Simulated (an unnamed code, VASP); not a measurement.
**GaN in VASP and in the unnamed code**

INCAR

```
SYSTEM = GaN
PREC = Accurate ; ENCUT = 520
EDIFF = 1E-7 ; ISMEAR = 0
SIGMA = 0.05 ; LREAL = .False.
LASPH = .True. ; NELM = 60
ALGO = Normal ; ISIF = 2
LWAVE = .False. ; LCHARG = .False.
GGA = PE ; NBANDS = 26
```

File KPOINTS:

```
Automatic mesh
0
Gamma
  12 12 6
  0 0 0
```

Contents of POSCAR:

```
GaN
1.0
    3.2184289119      0.0000000000      0.0000000000
   -1.6092144560      2.7872411979      0.0000000000
    0.0000000000      0.0000000000      5.2430304311
Ga N
2 2
Direct
    0.3333333333      0.6666666667      0.9800587476
    0.6666666667      0.3333333333      0.5182046258
    0.3333333333      0.6666666667      0.3741545880
    0.6666666667      0.3333333333      0.8775820386
```

Input for the unnamed code:

```yaml
crystal:
  lattice:
    - [3.2184289119, 0.0, 0.0]
    - [-1.609214456, 2.7872411979, 0.0]
    - [0.0, 0.0, 5.2430304311]
  atoms:
    - { symbol: Ga, position: [0.3333333333, 0.6666666667, 0.9800587476] }
    - { symbol: Ga, position: [0.6666666667, 0.3333333333, 0.5182046258] }
    - { symbol: "N", position: [0.3333333333, 0.6666666667, 0.374154588] }
    - { symbol: "N", position: [0.6666666667, 0.3333333333, 0.8775820386] }
basis:
  ecutwfc: 420
kpoints:
  mp_grid: { grid: [12, 12, 6] }
hamiltonian:
  xc: pbe
scf:
  occupations: { method: gaussian, width: 0.05 }
output:
  forces: true
  stress: true
  eigenvalues: true
```

Change from the starting cell: mode 6 (319.1 1/cm) frozen in, largest displacement -0.100 Å.

Alike in both runs: task single point; functional PBE; k mesh 12 × 12 × 6; occupations gaussian, width 0.05 eV; no spin polarisation.

```csv
,VASP,unnamed code
version,VASP 6.6.1,unnamed code
potentials or method,"VASP PAW PBE potentials, release 64 (Ga_d, N), cutoff 520 eV","scalar-relativistic, plane waves, PAW"
valence electrons in the cell,36,36
```

|  | VASP | unnamed code | unnamed code less VASP |
| --- | --- | --- | --- |
| gap on the k mesh at the Fermi level (eV) | 1.28 | 1.28 | +0.002 |
| least direct gap on the mesh (eV) | 1.28 | 1.28 | +0.002 |
| pressure (GPa) | 1.3 | 1.3 | -0.05 |
| traceless stress, the component that is largest in VASP (GPa) | 0.71 | 0.73 | +0.018 |
| rms of the force components (eV/Å) | 1.086 | 1.086 | +0.0003 |

Atom by atom the forces differ by 0.006 eV/Å (rms over components).

Time and hardware:

- unnamed code: 1.5 s of wall time on 2 threads of an AMD EPYC 9R45 (Zen 5), started by `dft run input.yaml --threads 2 --pin off --max-ram 5120MiB --backend cpu --events-out ev --progress --plain --runs-dir out`.

Each time is that of a single run on a host shared with other jobs, which can slow it. A run may also have computed things that aren't shown. The unnamed code was a development build. These times show the scale of the cost.
